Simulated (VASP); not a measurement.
Write the native input for VASP 6.6.1 that does the following.

* Task: electric field gradients
* Functional: r2SCAN
* Potentials or basis: VASP PAW PBE potentials, release 64 (Cd, I)
* Cutoff: 440 eV
* k mesh: 8 × 8 × 2
* Occupations: fermi-dirac, width 0.01 eV
* Spin: no spin polarisation
* Dipole correction: no
* Further INCAR settings: ALGO = Normal; EDIFF = 1e-07; NBANDS = 49

The system is CdI2.

```
Cd I
1.0
     4.28870    0.00000    0.00000
    -2.14435    3.71413    0.00000
     0.00000    0.00000   21.84685
Cd I
3 6
Direct
  0.66667 0.33333 0.33312
  0.33333 0.66667 0.66688
  0.00000 0.00000 0.00000
  0.33333 0.66667 0.07887
  0.33333 0.66667 0.41170
  0.66667 0.33333 0.92113
  0.66667 0.33333 0.58830
  0.00000 0.00000 0.25440
  0.00000 0.00000 0.74560
```

These files were run (other wordings do the same):

POSCAR

```
CdI2
1.0
    4.2887031757      0.0000000000      0.0000000000
   -2.1443515879      3.7141258995      0.0000000000
    0.0000000000      0.0000000000     21.8468462900
Cd I
3 6
Direct
    0.6666666667      0.3333333333      0.3331202400
    0.3333333333      0.6666666667      0.6668797600
    0.0000000000      0.0000000000      0.0000000000
    0.3333333333      0.6666666667      0.0788668000
    0.3333333333      0.6666666667      0.4116957400
    0.6666666667      0.3333333333      0.9211332000
    0.6666666667      0.3333333333      0.5883042600
    0.0000000000      0.0000000000      0.2543953200
    0.0000000000      0.0000000000      0.7456046800
```

INCAR.step1

```
PREC = Accurate
ENCUT = 440
ISMEAR = -1
SIGMA = 0.01
LREAL = F
LASPH = T
NELM = 120
NBANDS = 49
GGA = PE
ALGO = Normal
EDIFF = 1E-5
LWAVE = T
LCHARG = F
GGA_COMPAT = F
```

INCAR.step2

```
PREC = Accurate
ENCUT = 440
EDIFF = 1E-7
ISMEAR = -1
SIGMA = 0.01
LREAL = F
LASPH = T
NELM = 120
ALGO = Normal
ISIF = 2
LWAVE = F
LCHARG = F
METAGGA = R2SCAN
LMIXTAU = T
LEFG = T
NBANDS = 49
ISTART = 1
GGA_COMPAT = F
```

KPOINTS

```
Automatic mesh
0
Gamma
  8 8 2
```

Potentials or basis: VASP PAW PBE potentials, release 64 (Cd, I).

The run is started by

```sh
$ cat potpaw_PBE.64/Cd/POTCAR potpaw_PBE.64/I/POTCAR > POTCAR
$ cp INCAR.step1 INCAR
$ mpirun -np 1 vasp_std > vasp.out
$ cp INCAR.step2 INCAR
$ mpirun -np 1 vasp_std > vasp.out
```

Results of the run:

- Pressure: -0.1 GPa
- Largest force: 0.016 eV/Å
- Band gap on the k mesh: 2.72 eV (least direct gap 2.88 eV)
- Largest electric field gradient by atom: Cd +2.5, +2.1 (each value once); I -55.5, -58.2, -56.4 (each value once) V/Å²

Caveat: without QUAD_EFG the Cq values of the log hold for a quadrupole moment of 1 mb, not for the nuclei; the PAW data sets were made with another functional, which shifts forces and pressure a little; spin-orbit coupling is left out, which moves the levels of the heavy elements.

It took 41 min on 1 thread of Oxide Virtual Turin-like Processor, with other jobs on the host, peak memory 0.48 GiB.
